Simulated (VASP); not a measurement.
# Mg2CdSe3 (P1) in VASP: relaxation of cell and atoms with PBE

Aim: the relaxation of cell and atoms of Mg2CdSe3 with PBE.

Everything below comes from runs of VASP 6.6.1. Logs are shortened: lines on timing, memory, paths and dates and some standing lists are left out, and cuts for length are marked.

### Step 1. The cell of the first run

The typed cell holds 12 atoms: a = 3.960 Å, b = 7.924 Å, c = 8.965 Å, α = 104.40°, β = 103.84°, γ = 89.74°.

### Step 2. Relaxation of cell and atoms, PBE

INCAR reads:

```
SYSTEM = Mg2CdSe3
  PREC = Accurate
  ENCUT = 600
  EDIFF = 1E-6
  ISMEAR = 0
  SIGMA = 0.1
  LREAL = .FALSE.
  LASPH = .TRUE.
  NELM = 60
  ALGO = Normal
  ISIF = 3
  LWAVE = .FALSE.
  LCHARG = .FALSE.
  GGA = PE
  IBRION = 2
  NSW = 80
  EDIFFG = -0.025
```

KPOINTS reads:

```
regular mesh
0
G
  4 2 4
  0 0 0
```

POSCAR reads:

```
Mg2CdSe3
1.0
    0.0088493067     -3.9593358548     -0.0365963074
    7.9232759366     -0.0176986134     -0.1125511761
   -2.1047928995      2.0618360872      8.4673111634
Mg Cd Se
4 2 6
Direct
    0.6529663207      0.3456011058      0.3462145700
    0.7141707740      0.8333699708      0.3463975751
    0.3087272952      0.1691742219      0.6551382653
    0.3296677576      0.6593362525      0.6733012324
   -0.0298141028      0.0072257084      0.0104735069
    0.0052809653      0.5033512750     -0.0115937494
    0.8041555572      0.3904917983      0.6439587096
    0.8440513381      0.9308121497      0.6659582916
    0.5285224352      0.2608759071      0.0122341933
    0.4850561902      0.7350735560     -0.0094903599
    0.2000208740      0.0783100684      0.3461693312
    0.1571945955      0.5863779859      0.3212384339
```

Potentials or basis: VASP PAW PBE potentials, release 64 (Mg, Cd, Se).

The run is started by

```bash
$ cat potpaw_PBE.64/Mg/POTCAR potpaw_PBE.64/Cd/POTCAR potpaw_PBE.64/Se/POTCAR > POTCAR
$ mpirun -np 1 vasp_std > vasp.out
```

OUTCAR:

```text
SYSTEM = Mg2CdSe3
   PREC = Accurate
   ENCUT = 600
   EDIFF = 1E-6
   ISMEAR = 0
   LREAL = .FALSE.
   LASPH = .TRUE.
   NELM = 60
   ISIF = 3
   GGA = PE
   IBRION = 2
   NSW = 80
   EDIFFG = -0.025

 ion  position               nearest neighbor table
   1  0.653  0.346  0.346-   7 2.52  12 2.74  11 2.78   9 2.82  12 2.85  11 3.02
   2  0.714  0.833  0.346-  12 2.63   8 2.70  11 2.74  11 2.81  12 2.89  10 3.00
   3  0.309  0.169  0.655-  11 2.61   7 2.65   7 2.67   8 2.68   8 2.83   9 3.01
   4  0.330  0.659  0.673-  10 2.67   7 2.84   8 2.88   7 2.90  12 2.97   8 2.99
   5  0.970  0.007  0.010-   9 2.66  10 2.84  11 2.84   8 2.91  10 2.96   9 2.99
   6  0.005  0.503  0.988-  10 2.64  10 2.75   9 2.78  12 2.80   9 2.83   7 2.90
   7  0.804  0.390  0.644-   1 2.52   3 2.65   3 2.67   4 2.84   6 2.90   4 2.90
   8  0.844  0.931  0.666-   3 2.68   2 2.70   3 2.83   4 2.88   5 2.91   4 2.99
   9  0.529  0.261  0.012-   5 2.66   6 2.78   1 2.82   6 2.83   5 2.99   3 3.01
  10  0.485  0.735  0.991-   6 2.64   4 2.67   6 2.75   5 2.84   5 2.96   2 3.00
  11  0.200  0.078  0.346-   3 2.61   2 2.74   1 2.78   2 2.81   5 2.84   1 3.02
  12  0.157  0.586  0.321-   2 2.63   1 2.74   6 2.80   1 2.85   2 2.89   4 2.97

  LATTYP: Found a triclinic cell.
 ALAT       =    10.3352616846
 B/A-ratio  =     0.7667048310
 C/A-ratio  =     0.3831073650
 COS(alpha) =     0.0045994129
 COS(beta)  =     0.1791201780
 COS(gamma) =     0.5527541899

  Lattice vectors:

 A1 = (  -5.8273323438,   1.9151983810,  -8.3181636799)
 A2 = (  -7.9232759366,   0.0176986134,   0.1125511761)
 A3 = (  -0.0088493067,   3.9593358548,   0.0365963074)

Analysis of symmetry for initial positions (statically):
=====================================================================
 Subroutine PRICEL returns:
 Original cell was already a primitive cell.

 Routine SETGRP: Setting up the symmetry group for a
 triclinic supercell.

 Subroutine GETGRP returns: Found  1 space group operations
 (whereof  1 operations were pure point group operations)
 out of a pool of  2 trial point group operations.

The static configuration has the point symmetry C_1 .

Analysis of symmetry for dynamics (positions and initial velocities):
=====================================================================
 Subroutine PRICEL returns:
 Original cell was already a primitive cell.

 Routine SETGRP: Setting up the symmetry group for a
 triclinic supercell.

 Subroutine GETGRP returns: Found  1 space group operations
 (whereof  1 operations were pure point group operations)
 out of a pool of  2 trial point group operations.

The dynamic configuration has the point symmetry C_1 .

 Subroutine INISYM returns: Found  1 space group operations
 (whereof  1 operations are pure point group operations),
 and found     1 'primitive' translations

----------------------------------------------------------------------------------------

                                     Primitive cell

  volume of cell :     264.0935

  direct lattice vectors                    reciprocal lattice vectors
     0.008849307 -3.959335855 -0.036596307     0.000311262 -0.253137375  0.061717694
     7.923275937 -0.017698613 -0.112551176     0.126657672 -0.000007943  0.031486329
    -2.104792900  2.061836087  8.467311163     0.001684934 -0.001094183  0.118786524

  length of vectors
     3.959514871  7.924095064  8.965304208     0.260552684  0.130512661  0.118803513

  position of ions in fractional coordinates (direct lattice)
     0.652966321  0.345601106  0.346214570
     0.714170774  0.833369971  0.346397575
     0.308727295  0.169174222  0.655138265
     0.329667758  0.659336252  0.673301232
     0.970185897  0.007225708  0.010473507
     0.005280965  0.503351275  0.988406251
     0.804155557  0.390491798  0.643958710
     0.844051338  0.930812150  0.665958292
     0.528522435  0.260875907  0.012234193
     0.485056190  0.735073556  0.990509640
     0.200020874  0.078310068  0.346169331
     0.157194596  0.586377986  0.321238434

  ion indices of the primitive-cell ions
   primitive index   ion index
                 1           1
                 2           2
                 3           3
                 4           4
                 5           5
                 6           6
                 7           7
                 8           8
                 9           9
                10          10
                11          11
                12          12

----------------------------------------------------------------------------------------

 KPOINTS: regular mesh

Automatic generation of k-mesh.
 Grid dimensions read from file:
 generate k-points for:    4    2    4

 Generating k-lattice:

  Cartesian coordinates                     Fractional coordinates (reciprocal lattice)
     0.000077816 -0.063284344  0.015429423     0.250000000  0.000000000  0.000000000
     0.063328836 -0.000003972  0.015743165    -0.000000000  0.500000000  0.000000000
     0.000421234 -0.000273546  0.029696631     0.000000000  0.000000000  0.250000000

  Length of vectors
     0.065138171  0.065256331  0.029700878

  Shift w.r.t. Gamma in fractional coordinates (k-lattice)
     0.000000000  0.000000000  0.000000000

 Subroutine IBZKPT returns following result:
 ===========================================

 Found     20 irreducible k-points:

 Following reciprocal coordinates:
            Coordinates               Weight
  0.000000  0.000000  0.000000      1.000000
  0.250000 -0.000000  0.000000      2.000000
  0.500000 -0.000000  0.000000      1.000000
 -0.000000  0.500000  0.000000      1.000000
  0.250000  0.500000  0.000000      2.000000
  0.500000  0.500000 -0.000000      1.000000
[... 12 lines left out ...]
  0.250000  0.500000  0.500000      2.000000
  0.500000  0.500000  0.500000      1.000000
   k-points           NKPTS =     20   k-points in BZ     NKDIM =     20   number of bands    NBANDS=     41
   number of dos      NEDOS =    301   number of ions     NIONS =     12
   total plane-waves  NPLWV = 147456
   dimension x,y,z NGX =    32 NGY =   64 NGZ =   72
   dimension x,y,z NGXF=    64 NGYF=  128 NGZF=  144
   ions per type =               4   2   6
   NGX,Y,Z   is equivalent  to a cutoff of  13.44, 13.43, 13.35 a.u.
   NGXF,Y,Z  is equivalent  to a cutoff of  26.87, 26.85, 26.70 a.u.
 SYSTEM =  Mg2CdSe3
   PREC   = accura    normal or accurate (medium, high low for compatibility)
   ISTART =      0    job   : 0-new  1-cont  2-samecut
   ICHARG =      2    charge: 1-file 2-atom 10-const
   ISPIN  =      1    spin polarized calculation?
   LNONCOLLINEAR =      F non collinear calculations
   LSORBIT =      F    spin-orbit coupling
   LASPH  =      T    aspherical Exc in radial PAW
   ENCUT  =  600.0 eV  44.10 Ry    6.64 a.u.   7.91 15.83 17.91*2*pi/ulx,y,z
   NELM   =     60;   NELMIN=  2; NELMDL= -5     # of ELM steps
   EDIFF  = 0.1E-05   stopping-criterion for ELM
   LREAL  =      F    real-space projection
   EDIFFG = -.3E-01   stopping-criterion for IOM
   NSW    =     80    number of steps for IOM
   IBRION =      2    ionic relax: 0-MD 1-quasi-New 2-CG
   NFREE  =      1    steps in history (QN), initial steepest desc. (CG)
   ISIF   =      3    stress and relaxation
   ISYM   =      2    0-nonsym 1-usesym 2-fastsym
   POTIM  = 0.5000    time-step for ionic-motion
   TEBEG  =    0.0;   TEEND  =   0.0 temperature during run
   PSTRESS=    0.0 pullay stress
   NELECT =      68.0000    total number of electrons
   NUPDOWN=      -1.0000    fix difference up-down
   EMIN   =  10.00;   EMAX   =-10.00  energy-range for DOS
   EFERMI =   0.00;   METHOD = LEGACY
   ISMEAR =     0;   SIGMA  =   0.10  broadening in eV -4-tet -1-fermi 0-gaus
   EFERMI_NEDOS =   21; number of points for ismear=-14 and -15
   IALGO  =     38    algorithm
   IMIX   =      4    mixing-type and parameters
     AMIX     =   0.40;   BMIX     =  1.00
     AMIX_MAG =   1.60;   BMIX_MAG =  1.00
  volume/ion in A,a.u.               =      22.01       148.52
  Fermi-wavevector in a.u.,A,eV,Ry     =   1.041498  1.968146 14.758492  1.084719
  Thomas-Fermi vector in A             =   2.176122
   LORBIT       =      0    0 simple, 1 ext, 2 COOP (PROOUT), +10 PAW based schemes
   GGA     = PE    functional components
   LHFCALC =     F    Hartree Fock is set to
   AEXX    =    0.0000 exact exchange contribution
   IVDW    =     0    specifies the selected vdW correction
   LEPSILON=     F    determine dielectric tensor
   LRPA    =     F    only Hartree local field effects (RPA)
 conjugate gradient relaxation of ions
 non-spin polarized calculation
 Gauss-broadening in eV      SIGMA  =   0.10
  energy-cutoff  :      600.00
  volume of cell :      264.09
 maximum number of plane-waves:      8838
   NGX = 15   NGY = 31   NGZ = 35

--------------------------------------- Ionic step        1  -------------------------------------------

 number of electron      67.9999995 magnetization

 Free energy of the ion-electron system (eV)
  ---------------------------------------------------
  ext. energy  EPLUGINS =         0.00000000
  ---------------------------------------------------
  free energy    TOTEN  =       -39.46657574 eV

  energy without entropy =      -39.46657348  energy(sigma->0) =      -39.46657461

------------------------ aborting loop because EDIFF is reached ----------------------------------------

  FORCE on cell =-STRESS in cart. coord.  units (eV):
  Direction    XX          YY          ZZ          XY          YZ          ZX
  --------------------------------------------------------------------------------------
  -------------------------------------------------------------------------------------
  Total        1.7239655      1.8739977      1.5198327      0.1888276     -1.3217996      1.6305984
  in kB       10.4587882     11.3689893      9.2203747      1.1455614     -8.0189667      9.8923576
  external PRESSURE =      10.3493841 kB  Pullay stress =       0.0000000 kB
[... 119 lines left out ...]
  FREE ENERGIE OF THE ION-ELECTRON SYSTEM (eV)
  ---------------------------------------------------
  free  energy   TOTEN  =       -39.8108374037 eV

  energy  without entropy=      -39.8108368753  energy(sigma->0) =      -39.81083714

[... ionic steps 4 to 12 ...]

--------------------------------------- Ionic step       13  -------------------------------------------

 number of electron      68.0000000 magnetization

------------------------ aborting loop because EDIFF is reached ----------------------------------------

  FORCE on cell =-STRESS in cart. coord.  units (eV):
  Direction    XX          YY          ZZ          XY          YZ          ZX
  --------------------------------------------------------------------------------------
  -------------------------------------------------------------------------------------
  Total       -0.1433855      0.0230080      0.1464712      0.0019464      0.0351252     -0.0133293
  in kB       -0.8701711      0.1396299      0.8888977      0.0118119      0.2131664     -0.0808925
  external PRESSURE =       0.0527855 kB  Pullay stress =       0.0000000 kB
[... 77 lines left out ...]
  energy  without entropy=      -40.0015068558  energy(sigma->0) =      -40.00150690

--------------------------------------- Ionic step       15  -------------------------------------------

 number of electron      68.0000002 magnetization

 Free energy of the ion-electron system (eV)
  ---------------------------------------------------
  ext. energy  EPLUGINS =         0.00000000
  ---------------------------------------------------
  free energy    TOTEN  =       -40.00234822 eV

  energy without entropy =      -40.00234810  energy(sigma->0) =      -40.00234816

 E-fermi :   3.1426     XC(G=0):  -9.5538

 val. band max:        2.7962336267   @ k =  -0.0000   0.0000   0.2500
 cond. band min:       3.4796478456   @ k =   0.5000  -0.0000   0.0000
 fundamental gap:      0.6834142189
 Fermi energy:         3.1425781610

 k-point     1 :       0.0000    0.0000    0.0000
  band No.  band energies     occupation
      1     -10.1204      2.00000
      2      -9.4403      2.00000
      3      -9.2719      2.00000
      4      -9.1232      2.00000
      5      -9.0646      2.00000
      6      -9.0487      2.00000
[... 908 lines left out ...]
  FREE ENERGIE OF THE ION-ELECTRON SYSTEM (eV)
  ---------------------------------------------------
  free  energy   TOTEN  =       -40.0023482210 eV

  energy  without entropy=      -40.0023481019  energy(sigma->0) =      -40.00234816

 reached required accuracy - stopping structural energy minimisation
```

It took 67 min on 1 thread of Intel Xeon 8259CL, shared host; peak memory 0.58 GiB.

Results:

| Item | Value |
| --- | --- |
| Free energy | -40.0023 eV |
| Relaxed volume | 22.02 Å³/atom |
| Relaxed cell | a = 3.975 Å, b = 7.936 Å, c = 8.836 Å, α = 102.98°, β = 103.01°, γ = 90.03° |
| Space group after relaxing (to 0.1 Å) | C2/c (No. 15) |
| Energy gained by relaxing | 44.6 meV/atom |
| Ionic steps | 15 |
| Pressure after relaxing | -0.1 GPa |
| Largest force after relaxing | 0.024 eV/Å |
| Band gap on the k mesh | 0.68 eV (least direct gap 0.69 eV) |

Forces in eV/Å, atoms in the order of the input:
```
Mg  -0.001  0.023  0.008
Mg  -0.003  0.006  0.007
Mg   0.004 -0.002 -0.007
Mg   0.004 -0.011 -0.014
Cd   0.008  0.003 -0.001
Cd  -0.012 -0.001  0.002
Se  -0.006  0.004  0.008
Se   0.015  0.000 -0.002
Se  -0.003 -0.015 -0.016
Se   0.008 -0.002  0.013
Se  -0.015  0.010  0.015
Se   0.000 -0.016 -0.014
```

The path:
```
step  energy change (eV)  largest force (eV/Å)  pressure (GPa)  volume (Å³)
   1              0.0000                1.1170            1.03       264.09
   2             -0.2570                0.6680           -0.59       269.55
   3             -0.3443                0.4263           -1.96       275.29
   4             -0.4549                0.2762            0.06       265.06
   5             -0.4554                0.2737            0.22       264.35
   6             -0.4786                0.2104            0.16       264.32
   7             -0.5006                0.1992            0.08       264.24
   8             -0.5127                0.1473           -0.14       264.97
   9             -0.5214                0.1245           -0.49       266.31
  10             -0.5279                0.1039           -0.01       264.11
  11             -0.5281                0.0987            0.11       263.63
  12             -0.5305                0.0758            0.08       263.73
  13             -0.5336                0.0669            0.01       264.00
  14             -0.5349                0.0491           -0.02       264.10
  15             -0.5358                0.0238           -0.06       264.25
```

Final structure:
```
Mg Cd Se
1.0
    -0.00093   -3.97469   -0.00049
     7.93629    0.00213   -0.00058
    -1.98441    1.98784    8.37753
Mg Cd Se
4 2 6
Cartesian
  1.9892 -2.0060 2.7935
  5.9563 -1.9938 2.7933
  -0.0063 0.0032 5.5831
  3.9603 0.0124 5.5845
  5.9505 -1.9803 8.3756
  3.9691 -3.9678 -0.0004
  1.9773 -1.9836 5.5282
  5.9480 -1.9830 5.5354
  1.9865 -2.0471 0.0060
  3.9640 0.0723 8.3708
  0.0034 -0.0128 2.8382
  3.9747 0.0046 2.8497
```

Levels at points of the mesh, in eV from the valence-band top:
| k point | band 30 | band 31 | band 32 | band 33 | band 34 | band 35 | band 36 | band 37 | band 38 | band 39 |
| --- | --- | --- | --- | --- | --- | --- | --- | --- | --- | --- |
| (0.00, 0.00, 0.00) | -0.42 | -0.37 | -0.32 | -0.30 | 0.00 | 0.91 | 2.11 | 2.48 | 3.34 | 4.25 |
| (0.50, 0.00, 0.00) | -1.78 | -0.78 | -0.70 | -0.42 | -0.02 | 0.68 | 2.70 | 3.12 | 3.37 | 4.27 |
| (0.00, 0.50, 0.00) | -1.03 | -0.81 | -0.80 | -0.24 | -0.24 | 2.59 | 2.60 | 3.45 | 3.46 | 3.85 |
| (0.50, 0.50, 0.00) | -1.63 | -1.37 | -1.35 | -1.13 | -1.07 | 2.09 | 2.15 | 3.07 | 3.07 | 3.86 |
| (0.00, 0.00, 0.50) | -0.72 | -0.63 | -0.62 | -0.42 | 0.00 | 0.69 | 3.34 | 3.51 | 3.70 | 4.24 |
| (0.50, 0.00, 0.50) | -1.78 | -0.78 | -0.71 | -0.42 | -0.02 | 0.68 | 2.70 | 3.12 | 3.37 | 4.26 |
| (0.00, 0.50, 0.50) | -0.69 | -0.43 | -0.42 | -0.28 | -0.28 | 2.24 | 2.25 | 3.41 | 3.41 | 3.94 |
| (0.50, 0.50, 0.50) | -1.62 | -1.37 | -1.34 | -1.14 | -1.07 | 2.09 | 2.15 | 3.07 | 3.08 | 3.86 |

Caveat: semilocal functionals underestimate gaps, and a narrow one can read as zero. A k mesh can miss the band edges.
